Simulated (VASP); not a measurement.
# AgI (F-43m) in VASP: further runs

AgI is run at these levels: PBE, r2SCAN; tasks: single point.

Program: VASP 6.6.1. These are calculated values, not measurements. Logs are shortened: lines on timing, memory, paths and dates and some standing lists are left out, and cuts for length are marked.

## (1) The cell of the first run

Symmetry: F-43m, No. 216, cubic system. The conventional cell has a = 6.782 Å, b = 6.782 Å, c = 6.782 Å, α = 90.00°, β = 90.00°, γ = 90.00°. Ag (site symmetry -43m) has 4 I at 2.94 Å within 3.9 Å. I (site symmetry -43m) has 4 Ag at 2.94 Å within 3.9 Å.

## (2) Single point, PBE (strained)

INCAR reads:

```
PREC = Accurate
ENCUT = 500
EDIFF = 1E-6
ISMEAR = 0
SIGMA = 0.02
LREAL = F
LASPH = T
NELM = 120
ALGO = Normal
ISIF = 2
LWAVE = F
LCHARG = F
GGA = PE
NBANDS = 16
GGA_COMPAT = F
```

KPOINTS reads:

```
regular mesh
0
Gamma
  8 8 8
```

POSCAR reads:

```
AgI
1.0
    0.0000000000      3.3912047000      3.3912047000
    3.3912047000      0.0000000000      3.3912047000
    3.3912047000      3.3912047000      0.0000000000
Ag I
1 1
Direct
    0.0000000000      0.0000000000      0.0000000000
    0.7500000000      0.7500000000      0.7500000000
```

Potentials or basis: VASP PAW PBE potentials, release 64 (Ag, I).

On the command line:

```console
$ cat potpaw_PBE.64/Ag/POTCAR potpaw_PBE.64/I/POTCAR > POTCAR
$ mpirun -np 1 vasp_std > vasp.out
```

OUTCAR:

```text
PREC = Accurate
   ENCUT = 500
   EDIFF = 1E-6
   ISMEAR = 0
   LREAL = F
   LASPH = T
   NELM = 120
   ISIF = 2
   GGA = PE

 ion  position               nearest neighbor table
   1  0.000  0.000  0.000-   2 2.94   2 2.94   2 2.94   2 2.94
   2  0.750  0.750  0.750-   1 2.94   1 2.94   1 2.94   1 2.94

  LATTYP: Found a face centered cubic cell.
 ALAT       =     6.7824094000

  Lattice vectors:

 A1 = (   0.0000000000,   3.3912047000,   3.3912047000)
 A2 = (   3.3912047000,   0.0000000000,   3.3912047000)
 A3 = (   3.3912047000,   3.3912047000,   0.0000000000)

Analysis of symmetry for initial positions (statically):
=====================================================================
 Subroutine PRICEL returns:
 Original cell was already a primitive cell.

 Routine SETGRP: Setting up the symmetry group for a
 face centered cubic supercell.

 Subroutine GETGRP returns: Found 24 space group operations
 (whereof 24 operations were pure point group operations)
 out of a pool of 48 trial point group operations.

The static configuration has the point symmetry T_d .

Analysis of symmetry for dynamics (positions and initial velocities):
=====================================================================
 Subroutine PRICEL returns:
 Original cell was already a primitive cell.

 Routine SETGRP: Setting up the symmetry group for a
 face centered cubic supercell.

 Subroutine GETGRP returns: Found 24 space group operations
 (whereof 24 operations were pure point group operations)
 out of a pool of 48 trial point group operations.

The dynamic configuration has the point symmetry T_d .

 Subroutine INISYM returns: Found 24 space group operations
 (whereof 24 operations are pure point group operations),
 and found     1 'primitive' translations

----------------------------------------------------------------------------------------

                                     Primitive cell

  volume of cell :      77.9995

  direct lattice vectors                    reciprocal lattice vectors
     0.000000000  3.391204700  3.391204700    -0.147440230  0.147440230  0.147440230
     3.391204700  0.000000000  3.391204700     0.147440230 -0.147440230  0.147440230
     3.391204700  3.391204700  0.000000000     0.147440230  0.147440230 -0.147440230

  length of vectors
     4.795887680  4.795887680  4.795887680     0.255373969  0.255373969  0.255373969

  position of ions in fractional coordinates (direct lattice)
     0.000000000  0.000000000  0.000000000
     0.750000000  0.750000000  0.750000000

[... 76 lines left out ...]
   EDIFF  = 0.1E-05   stopping-criterion for ELM
   LREAL  =      F    real-space projection
   EDIFFG = 0.1E-04   stopping-criterion for IOM
   NSW    =      0    number of steps for IOM
   IBRION =     -1    ionic relax: 0-MD 1-quasi-New 2-CG
   NFREE  =      0    steps in history (QN), initial steepest desc. (CG)
   ISIF   =      2    stress and relaxation
   ISYM   =      2    0-nonsym 1-usesym 2-fastsym
   POTIM  = 0.5000    time-step for ionic-motion
   TEBEG  =    0.0;   TEEND  =   0.0 temperature during run
   PSTRESS=    0.0 pullay stress
   NELECT =      18.0000    total number of electrons
   NUPDOWN=      -1.0000    fix difference up-down
   EMIN   =  10.00;   EMAX   =-10.00  energy-range for DOS
   EFERMI =   0.00;   METHOD = LEGACY
   ISMEAR =     0;   SIGMA  =   0.02  broadening in eV -4-tet -1-fermi 0-gaus
   EFERMI_NEDOS =   21; number of points for ismear=-14 and -15
   IALGO  =     38    algorithm
   IMIX   =      4    mixing-type and parameters
     AMIX     =   0.40;   BMIX     =  1.00
     AMIX_MAG =   1.60;   BMIX_MAG =  1.00
  volume/ion in A,a.u.               =      39.00       263.18
  Fermi-wavevector in a.u.,A,eV,Ry     =   1.004157  1.897582 13.719183  1.008331
  Thomas-Fermi vector in A             =   2.136755
   LORBIT       =      0    0 simple, 1 ext, 2 COOP (PROOUT), +10 PAW based schemes
   GGA     = PE    functional components
   LHFCALC =     F    Hartree Fock is set to
   AEXX    =    0.0000 exact exchange contribution
   IVDW    =     0    specifies the selected vdW correction
   LEPSILON=     F    determine dielectric tensor
   LRPA    =     F    only Hartree local field effects (RPA)
 non-spin polarized calculation
 Gauss-broadening in eV      SIGMA  =   0.02
  energy-cutoff  :      500.00
  volume of cell :       78.00
 maximum number of plane-waves:      2006
   NGX = 17   NGY = 17   NGZ = 17

 number of electron      17.9999995 magnetization

 Free energy of the ion-electron system (eV)
  ---------------------------------------------------
  ext. energy  EPLUGINS =         0.00000000
  ---------------------------------------------------
  free energy    TOTEN  =        -4.76497121 eV

  energy without entropy =       -4.76497121  energy(sigma->0) =       -4.76497121

 E-fermi :   1.8899     XC(G=0):  -7.8417

 val. band max:        1.7749900316   @ k =   0.0000   0.0000   0.0000
 cond. band min:       3.1281617709   @ k =   0.0000   0.0000   0.0000
 fundamental gap:      1.3531717393
 Fermi energy:         1.8898660282

 k-point     1 :       0.0000    0.0000    0.0000
  band No.  band energies     occupation
      1     -10.3683      2.00000
      2      -1.7318      2.00000
      3      -1.7318      2.00000
      4      -1.7318      2.00000
      5      -0.8015      2.00000
      6      -0.8015      2.00000
[... 433 lines left out ...]
      3      -1.5482      2.00000
      4      -1.3984      2.00000
      5      -0.8249      2.00000
      6      -0.7637      2.00000
[... 8 lines left out ...]
     15      12.2965      0.00000
     16      12.8638      0.00000

 [... further k-points ...]

------------------------ aborting loop because EDIFF is reached ----------------------------------------

  FORCE on cell =-STRESS in cart. coord.  units (eV):
  Direction    XX          YY          ZZ          XY          YZ          ZX
  --------------------------------------------------------------------------------------
  -------------------------------------------------------------------------------------
  Total       -0.7415653     -0.7415653     -0.7415653     -0.0000000      0.0000000      0.0000000
  in kB      -15.2323873    -15.2323873    -15.2323873     -0.0000000      0.0000000      0.0000000
  external PRESSURE =     -15.2323873 kB  Pullay stress =       0.0000000 kB

 VOLUME and BASIS-vectors are now :
 -----------------------------------------------------------------------------
  energy-cutoff  :      500.00
  volume of cell :       78.00
      direct lattice vectors                 reciprocal lattice vectors
     0.000000000  3.391204700  3.391204700    -0.147440230  0.147440230  0.147440230
     3.391204700  0.000000000  3.391204700     0.147440230 -0.147440230  0.147440230
     3.391204700  3.391204700  0.000000000     0.147440230  0.147440230 -0.147440230

 POSITION                                       TOTAL-FORCE (eV/Angst)
 -----------------------------------------------------------------------------------
      0.00000      0.00000      0.00000         0.000000      0.000000      0.000000
      5.08681      5.08681      5.08681        -0.000000     -0.000000     -0.000000
 -----------------------------------------------------------------------------------
    total drift:                               -0.000000     -0.000000      0.000000

  FREE ENERGIE OF THE ION-ELECTRON SYSTEM (eV)
  ---------------------------------------------------
  free  energy   TOTEN  =        -4.7649712138 eV

  energy  without entropy=       -4.7649712138  energy(sigma->0) =       -4.76497121
```

OSZICAR:

```text
N       E                     dE             d eps       ncg     rms          rms(c)
DAV:   1     0.878070953472E+02    0.87807E+02   -0.72886E+03   936   0.899E+02
DAV:   2    -0.143312406182E+01   -0.89240E+02   -0.83591E+02  1144   0.184E+02
DAV:   3    -0.478765786816E+01   -0.33545E+01   -0.33470E+01  1168   0.375E+01
DAV:   4    -0.484171992086E+01   -0.54062E-01   -0.54060E-01  1432   0.443E+00
DAV:   5    -0.484186975493E+01   -0.14983E-03   -0.14983E-03  1208   0.228E-01    0.379E+00
DAV:   6    -0.476430665099E+01    0.77563E-01   -0.19433E-01  1072   0.619E+00    0.296E+00
DAV:   7    -0.476398596856E+01    0.32068E-03   -0.44501E-02   992   0.124E+00    0.133E+00
DAV:   8    -0.476463890498E+01   -0.65294E-03   -0.30986E-03  1192   0.510E-01    0.268E-01
DAV:   9    -0.476489199035E+01   -0.25309E-03   -0.50130E-04  1080   0.265E-01    0.571E-02
DAV:  10    -0.476492852702E+01   -0.36537E-04   -0.34885E-05  1224   0.637E-02    0.216E-02
DAV:  11    -0.476497110690E+01   -0.42580E-04   -0.50489E-05  1064   0.511E-02    0.122E-02
DAV:  12    -0.476497121382E+01   -0.10692E-06   -0.34396E-06  1200   0.165E-02
   1 F= -.47649712E+01 E0= -.47649712E+01  d E =-.310728E-18
```

Run time: 23 s. Hardware: 1 thread of Intel Xeon 8259CL, shared host; peak memory 0.22 GiB.

What came out:

```
Free energy            : -4.7650 eV
Pressure               : -1.5 GPa
Band gap on the k mesh : 1.35 eV
```

Caveat: the cell differs from its parent crystal (strained); spin-orbit coupling is left out, which moves the levels of the heavy elements.

## (3) Single point, r2SCAN (strained)

POSCAR reads:

```
AgI
1.0
    0.0000000000      3.2990291800      3.2990291800
    3.2990291800      0.0000000000      3.2990291800
    3.2990291800      3.2990291800      0.0000000000
Ag I
1 1
Direct
    0.0000000000      0.0000000000      0.0000000000
    0.7500000000      0.7500000000      0.7500000000
```

INCAR.step1 reads:

```
SYSTEM = AgI
PREC     = Accurate       ! precision mode
ENCUT    = 550            ! plane-wave cutoff, eV
ISMEAR   = 0              ! smearing method
SIGMA    = 0.02           ! smearing width, eV
LREAL    = .False.        ! projectors in reciprocal space
LASPH    = .True.         ! aspherical terms in the spheres
NELM     = 120            ! most SCF steps
NBANDS   = 16             ! bands
GGA      = PE             ! functional
ALGO     = Normal         ! electronic algorithm
EDIFF    = 1E-5           ! SCF threshold, eV
LWAVE    = .True.         ! write WAVECAR
LCHARG   = .False.        ! write CHGCAR
GGA_COMPAT= .False.
```

INCAR.step2 reads:

```
SYSTEM = AgI
PREC     = Accurate       ! precision mode
ENCUT    = 550            ! plane-wave cutoff, eV
EDIFF    = 1E-6           ! SCF threshold, eV
ISMEAR   = 0              ! smearing method
SIGMA    = 0.02           ! smearing width, eV
LREAL    = .False.        ! projectors in reciprocal space
LASPH    = .True.         ! aspherical terms in the spheres
NELM     = 120            ! most SCF steps
ALGO     = Normal         ! electronic algorithm
ISIF     = 2              ! what is computed and relaxed
LWAVE    = .False.        ! write WAVECAR
LCHARG   = .False.        ! write CHGCAR
METAGGA  = R2SCAN         ! meta-GGA
LMIXTAU  = .True.       
NBANDS   = 16             ! bands
ISTART   = 1            
GGA_COMPAT= .False.
```

KPOINTS reads:

```
Automatic mesh
0
Gamma
  8 8 8
  0 0 0
```

Potentials or basis: VASP PAW PBE potentials, release 64 (Ag, I).

On the command line:

```console
$ cat potpaw_PBE.64/Ag/POTCAR potpaw_PBE.64/I/POTCAR > POTCAR
$ cp INCAR.step1 INCAR
$ mpirun -np 1 vasp_std > vasp.out
$ cp INCAR.step2 INCAR
$ mpirun -np 1 vasp_std > vasp.out
```

Wall time 1.7 min (1 thread of Intel Xeon 8259CL, shared host); peak memory 0.23 GiB.

The run converged. Its results:

```
Free energy            : -46.5249 eV
Pressure               : -0.4 GPa
Band gap on the k mesh : 1.79 eV
```

Levels at points of the mesh, in eV from the valence-band top:
```csv
k point,band 5,band 6,band 7,band 8,band 9,band 10,band 11,band 12,band 13,band 14
"(0.00, 0.00, 0.00)",-2.90,-2.90,0.00,0.00,0.00,1.79,6.32,6.32,6.32,9.31
"(0.50, 0.00, 0.00)",-2.87,-2.87,-2.77,-0.67,-0.67,3.23,6.73,6.73,7.43,9.59
"(0.50, 0.50, 0.00)",-2.82,-2.79,-2.42,-1.67,-1.67,4.01,4.23,8.82,10.15,10.15
```

Caveat: the cell differs from its parent crystal (strained); the PAW data sets were made with another functional, which shifts forces and pressure a little; spin-orbit coupling is left out, which moves the levels of the heavy elements.
